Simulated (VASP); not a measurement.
# MnSi (R3) in VASP: a series of runs

MnSi is run at these levels: PBE; tasks: single point.

All numbers are computed with VASP 6.6.1; they aren't measurements. Logs are shortened: lines on timing, memory, paths and dates and some standing lists are left out, and cuts for length are marked.

## Step 1: The cell of the first run

The structure is trigonal, space group R3 (No. 146). The conventional cell has a = 6.699 Å, b = 6.699 Å, c = 7.566 Å, α = 90.00°, β = 90.00°, γ = 120.00°. Mn (site symmetry 1) has 7 Si at 2.35 to 2.64 Å and 6 Mn at 2.69 to 2.93 Å within 3.1 Å. Within 3.0 Å of Mn (site symmetry 3) lie 7 Si at 2.24 to 2.53 Å and 6 Mn at 2.84 to 2.85 Å. Si (site symmetry 1) has 7 Mn at 2.35 to 2.62 Å and 6 Si at 2.72 to 2.98 Å within 3.1 Å. Si (site symmetry 3) has 7 Mn at 2.24 to 2.64 Å and 6 Si at 2.84 to 2.89 Å within 3.0 Å.

## Step 2: Single point, PBE

INCAR reads:

```
SYSTEM = MnSi
PREC = Accurate
ENCUT = 500
EDIFF = 1E-6
ISMEAR = 0
SIGMA = 0.1
LREAL = .False.
LASPH = .True.
NELM = 120
ALGO = Normal
ISIF = 2
LWAVE = .False.
LCHARG = .True.
GGA = PE
LELF = .True.
LVHAR = .True.
ISYM = 0
NBANDS = 44
GGA_COMPAT = .False.
```

KPOINTS reads:

```
regular mesh
0
Gamma
  6 6 14
  0 0 0
```

POSCAR reads:

```
MnSi
1.0
    6.6994692722      0.0000000000      0.0000382553
   -3.3497346360      5.8019105817     -0.0000302420
   -3.3497207032      1.9339655198      2.5219649299
Mn Si
4 4
Direct
    0.1349277025      0.6308775366      0.3679355252
    0.8638863352      0.8650773597      0.3679284483
    0.3691239098      0.1361225437      0.3679313771
    0.6384724920      0.3615179098      0.9154333534
    0.8429999379      0.3501413511      0.6509644224
    0.1581024708      0.1570002304      0.6509620227
    0.6498560126      0.8418889170      0.6509644888
    0.3426311392      0.6573741517      0.0278803621
```

Potentials or basis: VASP PAW PBE potentials, release 64 (Mn_pv, Si).

Started as:

```
$ cat potpaw_PBE.64/Mn_pv/POTCAR potpaw_PBE.64/Si/POTCAR > POTCAR
$ mpirun -np 1 vasp_std > vasp.out
```

OUTCAR:

```text
SYSTEM = MnSi
   PREC = Accurate
   ENCUT = 500
   EDIFF = 1E-6
   ISMEAR = 0
   LREAL = .False.
   LASPH = .True.
   NELM = 120
   ISIF = 2
   GGA = PE
   ISYM = 0

 ion  position               nearest neighbor table
   1  0.135  0.631  0.368-   5 2.35   8 2.37   7 2.39   6 2.45   6 2.58   7 2.62   8 2.64   3 2.69
                             2 2.69   4 2.84   4 2.85   2 2.93   3 2.93
   2  0.864  0.865  0.368-   6 2.35   8 2.37   5 2.39   7 2.45   7 2.58   5 2.62   8 2.64   3 2.69
                             1 2.69   4 2.84   4 2.85   1 2.93   3 2.93
   3  0.369  0.136  0.368-   7 2.35   8 2.37   6 2.39   5 2.45   5 2.58   6 2.62   8 2.64   1 2.69
                             2 2.69   4 2.84   4 2.85   2 2.93   1 2.93
   4  0.638  0.362  0.915-   8 2.24   6 2.46   7 2.46   5 2.46   5 2.53   7 2.53   6 2.53   3 2.84
                             2 2.84   1 2.84   3 2.85   1 2.85   2 2.85
   5  0.843  0.350  0.651-   1 2.35   2 2.39   3 2.45   4 2.46   4 2.53   3 2.58   2 2.62   6 2.72
                             7 2.72   8 2.84   8 2.89   6 2.98   7 2.98
   6  0.158  0.157  0.651-   2 2.35   3 2.39   1 2.45   4 2.46   4 2.53   1 2.58   3 2.62   5 2.72
                             7 2.72   8 2.84   8 2.89   5 2.98   7 2.98
   7  0.650  0.842  0.651-   3 2.35   1 2.39   2 2.45   4 2.46   4 2.53   2 2.58   1 2.62   5 2.72
                             6 2.72   8 2.84   8 2.89   6 2.98   5 2.98
   8  0.343  0.657  0.028-   4 2.24   1 2.37   3 2.37   2 2.37   3 2.64   2 2.64   1 2.64   7 2.84
                             5 2.84   6 2.84   7 2.89   5 2.89   6 2.89

IMPORTANT INFORMATION: All symmetrisations will be switched off!
NOSYMM: (Re-)initialisation of all symmetry stuff for point group C_1.

----------------------------------------------------------------------------------------

                                     Primitive cell

  volume of cell :      98.0290

  direct lattice vectors                    reciprocal lattice vectors
     6.699469272  0.000000000  0.000038255     0.149264800  0.086178762  0.132170212
    -3.349734636  5.801910582 -0.000030242     0.000000755  0.172356764 -0.132170557
    -3.349720703  1.933965520  2.521964930    -0.000002264  0.000000760  0.396512630

  length of vectors
     6.699469272  6.699469272  4.617484004     0.217199734  0.217200162  0.396512630

  position of ions in fractional coordinates (direct lattice)
     0.134927703  0.630877537  0.367935525
     0.863886335  0.865077360  0.367928448
     0.369123910  0.136122544  0.367931377
     0.638472492  0.361517910  0.915433353
     0.842999938  0.350141351  0.650964422
     0.158102471  0.157000230  0.650962023
     0.649856013  0.841888917  0.650964489
     0.342631139  0.657374152  0.027880362

  ion indices of the primitive-cell ions
   primitive index   ion index
                 1           1
                 2           2
                 3           3
                 4           4
                 5           5
                 6           6
                 7           7
[... 110 lines left out ...]
   ISMEAR =     0;   SIGMA  =   0.10  broadening in eV -4-tet -1-fermi 0-gaus
   EFERMI_NEDOS =   21; number of points for ismear=-14 and -15
   IALGO  =     38    algorithm
   IMIX   =      4    mixing-type and parameters
     AMIX     =   0.40;   BMIX     =  1.00
     AMIX_MAG =   1.60;   BMIX_MAG =  1.00
  volume/ion in A,a.u.               =      12.25        82.69
  Fermi-wavevector in a.u.,A,eV,Ry     =   1.449193  2.738578 28.574430  2.100161
  Thomas-Fermi vector in A             =   2.566948
   LORBIT       =      0    0 simple, 1 ext, 2 COOP (PROOUT), +10 PAW based schemes
   GGA     = PE    functional components
   LHFCALC =     F    Hartree Fock is set to
   AEXX    =    0.0000 exact exchange contribution
   IVDW    =     0    specifies the selected vdW correction
   LEPSILON=     F    determine dielectric tensor
   LRPA    =     F    only Hartree local field effects (RPA)
 non-spin polarized calculation
 Gauss-broadening in eV      SIGMA  =   0.10
  energy-cutoff  :      500.00
  volume of cell :       98.03
 maximum number of plane-waves:      2514
 NGX is ok and might be reduce to    50
   NGX = 25   NGY = 25   NGZ = 17

 number of electron      68.0000001 magnetization

 Free energy of the ion-electron system (eV)
  ---------------------------------------------------
  ext. energy  EPLUGINS =         0.00000000
  ---------------------------------------------------
  free energy    TOTEN  =       -60.57723550 eV

  energy without entropy =      -60.52154181  energy(sigma->0) =      -60.54938866

 E-fermi :  10.2328     XC(G=0): -12.5156

 val. band max:       10.2321955573   @ k =   0.3333  -0.3333   0.4286
 cond. band min:      10.2348474142   @ k =   0.0000   0.0000   0.5000
 fundamental gap:      0.0026518569
 Fermi energy:        10.2328165367

 k-point     1 :       0.0000    0.0000    0.0000
  band No.  band energies     occupation
      1     -37.5466      2.00000
      2     -37.5429      2.00000
      3     -37.5427      2.00000
      4     -37.5173      2.00000
      5     -37.5172      2.00000
      6     -37.5077      2.00000
[... 1117 lines left out ...]
     43      14.3172      0.00000
     44      14.4610      0.00000

 [... further k-points ...]

------------------------ aborting loop because EDIFF is reached ----------------------------------------

  FORCE on cell =-STRESS in cart. coord.  units (eV):
  Direction    XX          YY          ZZ          XY          YZ          ZX
  --------------------------------------------------------------------------------------
  -------------------------------------------------------------------------------------
  Total      -11.8347607    -11.8342344     -0.0334298      0.0004005     -0.0000493      0.0000121
  in kB     -193.4263593   -193.4177572     -0.5463740      0.0065460     -0.0008054      0.0001981
  external PRESSURE =    -129.1301635 kB  Pullay stress =       0.0000000 kB

 VOLUME and BASIS-vectors are now :
 -----------------------------------------------------------------------------
  energy-cutoff  :      500.00
  volume of cell :       98.03
      direct lattice vectors                 reciprocal lattice vectors
     6.699469272  0.000000000  0.000038255     0.149264800  0.086178762  0.132170212
    -3.349734636  5.801910582 -0.000030242     0.000000755  0.172356764 -0.132170557
    -3.349720703  1.933965520  2.521964930    -0.000002264  0.000000760  0.396512630

 POSITION                                       TOTAL-FORCE (eV/Angst)
 -----------------------------------------------------------------------------------
     -2.44181      4.37187      0.92791         0.007196      0.009905      0.000518
      1.65734      5.73066      0.92791         0.005218     -0.011273      0.000551
      0.78449      1.50134      0.92792        -0.012355      0.001386      0.000444
     -0.00001      3.86791      2.30870        -0.000255      0.000126      0.011169
      2.29422      3.29043      1.64173        -0.001865      0.004231     -0.004374
     -1.64725      2.16984      1.64170         0.004734     -0.000553     -0.004365
     -0.64696      6.14351      1.64171        -0.002710     -0.003796     -0.004366
      0.00003      3.86795      0.07031         0.000037     -0.000025      0.000423
 -----------------------------------------------------------------------------------
    total drift:                               -0.000393      0.000270     -0.000162

  FREE ENERGIE OF THE ION-ELECTRON SYSTEM (eV)
  ---------------------------------------------------
  free  energy   TOTEN  =       -60.5772355020 eV

  energy  without entropy=      -60.5215418122  energy(sigma->0) =      -60.54938866
```

Wall time 22 min (1 thread of AMD EPYC 9R45 (Zen 5), shared host); peak memory 0.81 GiB.

What came out:

| Property | Result |
| --- | --- |
| Free energy | -60.5772 eV |
| Pressure | -12.9 GPa |
| Largest force | 0.012 eV/Å |
| Band gap on the k mesh | zero (bands 34 and 35 overlap by 0.45 eV) |

Forces on the atoms (eV/Å):
```
Mn   0.007  0.010  0.001
Mn   0.005 -0.011  0.001
Mn  -0.012  0.001  0.000
Mn   0.000  0.000  0.011
Si  -0.002  0.004 -0.004
Si   0.005 -0.001 -0.004
Si  -0.003 -0.004 -0.004
Si   0.000  0.000  0.000
```

Levels at points of the mesh, in eV from the Fermi level:
| k point | band 30 | band 31 | band 32 | band 33 | band 34 | band 35 | band 36 | band 37 | band 38 | band 39 |
| --- | --- | --- | --- | --- | --- | --- | --- | --- | --- | --- |
| (0.00, 0.00, 0.00) | -1.52 | -1.14 | 0.17 | 0.17 | 0.18 | 0.32 | 0.32 | 0.96 | 1.20 | 1.20 |
| (0.50, 0.00, 0.00) | -1.13 | -0.79 | -0.58 | -0.04 | 0.06 | 0.37 | 0.38 | 0.56 | 0.80 | 1.91 |
| (0.00, 0.50, 0.00) | -1.13 | -0.79 | -0.58 | -0.04 | 0.06 | 0.37 | 0.38 | 0.56 | 0.80 | 1.91 |
| (0.50, 0.50, 0.00) | -0.89 | -0.81 | -0.64 | -0.53 | -0.49 | 0.02 | 0.05 | 0.96 | 1.12 | 1.48 |
| (0.00, 0.00, 0.50) | -0.48 | -0.33 | -0.33 | -0.15 | -0.15 | -0.12 | 0.00 | 0.70 | 0.87 | 0.87 |
| (0.50, 0.00, 0.50) | -0.89 | -0.81 | -0.64 | -0.53 | -0.49 | 0.02 | 0.05 | 0.96 | 1.12 | 1.48 |
| (0.00, 0.50, 0.50) | -0.89 | -0.81 | -0.64 | -0.53 | -0.49 | 0.02 | 0.05 | 0.96 | 1.12 | 1.48 |
| (0.50, 0.50, 0.50) | -1.13 | -0.79 | -0.58 | -0.04 | 0.06 | 0.37 | 0.38 | 0.56 | 0.80 | 1.91 |

Caveat: the stress differs along the axes, from -19 to -0 GPa; the run has no spin polarisation. Spin polarisation is off, so any magnetic state and its effect on volume and gap are missing.

## Step 3: Single point, PBE

This run uses another cell than the first one, of 11.86 Å³/atom.

INCAR reads:

```
SYSTEM = MnSi
  PREC = Accurate
  ENCUT = 500
  EDIFF = 1E-6
  ISMEAR = 0
  SIGMA = 0.1
  LREAL = .False.
  LASPH = .True.
  NELM = 120
  ALGO = Normal
  ISIF = 2
  LWAVE = .False.
  LCHARG = .True.
  GGA = PE
  LELF = .True.
  LVHAR = .True.
  NBANDS = 44
  ISYM = 0
  GGA_COMPAT = .False.
```

KPOINTS is that of step 2.

POSCAR reads:

```
MnSi
1.0
    6.6994692723      0.0000000000      0.0000000000
   -3.3497346361      5.8019105817      0.0000000000
   -3.3497346361      1.9339701939      2.4399861207
Mn Si
4 4
Direct
    0.1371288919      0.6371288919      0.3628711081
    0.8628711081      0.8628711081      0.3628711081
    0.3628711081      0.1371288919      0.3628711081
    0.6371288919      0.3628711081      0.9113866756
    0.8456111361      0.3456111361      0.6543888639
    0.1543888639      0.1543888639      0.6543888639
    0.6543888639      0.8456111361      0.6543888639
    0.3456111361      0.6543888639      0.0368334083
```

Potentials or basis: VASP PAW PBE potentials, release 64 (Mn_pv, Si).

Started as:

```
$ cat potpaw_PBE.64/Mn_pv/POTCAR potpaw_PBE.64/Si/POTCAR > POTCAR
$ mpirun -np 1 vasp_std > vasp.out
```

OUTCAR:

```text
SYSTEM = MnSi
   PREC = Accurate
   ENCUT = 500
   EDIFF = 1E-6
   ISMEAR = 0
   LREAL = .False.
   LASPH = .True.
   NELM = 120
   ISIF = 2
   GGA = PE
   ISYM = 0

 ion  position               nearest neighbor table
   1  0.137  0.637  0.363-   7 2.33   8 2.35   5 2.36   6 2.47   6 2.49   8 2.61   7 2.62   2 2.63
                             3 2.63   4 2.83   4 2.85   2 2.91   3 2.91
   2  0.863  0.863  0.363-   5 2.33   8 2.35   6 2.36   7 2.47   7 2.49   8 2.61   5 2.62   1 2.63
                             3 2.63   4 2.83   4 2.85   1 2.91   3 2.91
   3  0.363  0.137  0.363-   6 2.33   8 2.35   7 2.36   5 2.47   5 2.49   8 2.61   6 2.62   1 2.63
                             2 2.63   4 2.83   4 2.85   1 2.91   2 2.91
   4  0.637  0.363  0.911-   8 2.13   5 2.47   6 2.47   7 2.47   6 2.48   7 2.48   5 2.48   3 2.83
[... 1335 lines left out ...]
  external PRESSURE =     -62.0927759 kB  Pullay stress =       0.0000000 kB

 VOLUME and BASIS-vectors are now :
 -----------------------------------------------------------------------------
  energy-cutoff  :      500.00
  volume of cell :       94.84
      direct lattice vectors                 reciprocal lattice vectors
     6.699469272  0.000000000  0.000000000     0.149265555  0.086178508  0.136612799
    -3.349734636  5.801910582  0.000000000     0.000000000  0.172357017 -0.136612799
    -3.349734636  1.933970194  2.439986121     0.000000000  0.000000000  0.409838397

 POSITION                                       TOTAL-FORCE (eV/Angst)
 -----------------------------------------------------------------------------------
     -2.43104      4.39835      0.88540        -0.003840     -0.235117      0.240376
      1.67487      5.70808      0.88540        -0.201975      0.121168      0.240190
      0.75618      1.49739      0.88540         0.205845      0.114682      0.240164
      0.00000      3.86794      2.22377        -0.000340     -0.000107      0.962555
      2.31541      3.27077      1.59670        -0.203219      0.251517     -0.280395
     -1.67487      2.16132      1.59670         0.319536      0.050075     -0.280400
     -0.64054      6.17173      1.59670        -0.116270     -0.302080     -0.280318
      0.00000      3.86794      0.08987         0.000263     -0.000137     -0.842171
 -----------------------------------------------------------------------------------
    total drift:                               -0.000402      0.000428     -0.000053

  FREE ENERGIE OF THE ION-ELECTRON SYSTEM (eV)
  ---------------------------------------------------
  free  energy   TOTEN  =       -60.3875607105 eV

  energy  without entropy=      -60.3345445625  energy(sigma->0) =      -60.36105264
```

stdout:

```text
POSCAR found type information on POSCAR MnSi
 POSCAR found :  2 types and       8 ions
 scaLAPACK will be used
 LDA part: xc-table for (Slater+PW92), standard interpolation
 -----------------------------------------------------------------------------
|                                                                             |
|           W    W    AA    RRRRR   N    N  II  N    N   GGGG   !!!           |
|           W    W   A  A   R    R  NN   N  II  NN   N  G    G  !!!           |
|           W    W  A    A  R    R  N N  N  II  N N  N  G       !!!           |
|           W WW W  AAAAAA  RRRRR   N  N N  II  N  N N  G  GGG   !            |
|           WW  WW  A    A  R   R   N   NN  II  N   NN  G    G                |
|           W    W  A    A  R    R  N    N  II  N    N   GGGG   !!!           |
|                                                                             |
|     Your reciprocal lattice and k-lattice belong to different lattice       |
|     classes:                                                                |
|                                                                             |
|        The reciprocal lattice is rhombohedral (trigonal),                   |
|        whereas your k-lattice is base-centered monoclinic.                  |
|                                                                             |
|     Results are often still useful ...                                      |
|                                                                             |
 -----------------------------------------------------------------------------

 POSCAR, INCAR and KPOINTS ok, starting setup
 FFT: planning ... GRIDC
 FFT: planning ... GRID_SOFT
 FFT: planning ... GRID
 WAVECAR not read
 entering main loop
```

It took 30 min on 1 thread of Intel Xeon Platinum 8488C (Sapphire Rapids), shared host; peak memory 0.82 GiB.

Results:

- Free energy: -60.3876 eV
- Pressure: -6.2 GPa
- Largest force: 0.963 eV/Å
- Band gap on the k mesh: zero (bands 34 and 35 overlap by 0.40 eV)

Forces in eV/Å, atoms in the order of the input:
```
Mn  -0.004 -0.235  0.240
Mn  -0.202  0.121  0.240
Mn   0.206  0.115  0.240
Mn   0.000  0.000  0.963
Si  -0.203  0.252 -0.280
Si   0.320  0.050 -0.280
Si  -0.116 -0.302 -0.280
Si   0.000  0.000 -0.842
```

Stress tensor (GPa, compression positive):
```
-16.97   0.00   0.00
  0.00 -16.97   0.00
  0.00   0.00  15.32
```

Caveat: the stress differs along the axes, from -17 to 15 GPa; the run has no spin polarisation. Spin polarisation is off, so any magnetic state and its effect on volume and gap are missing.
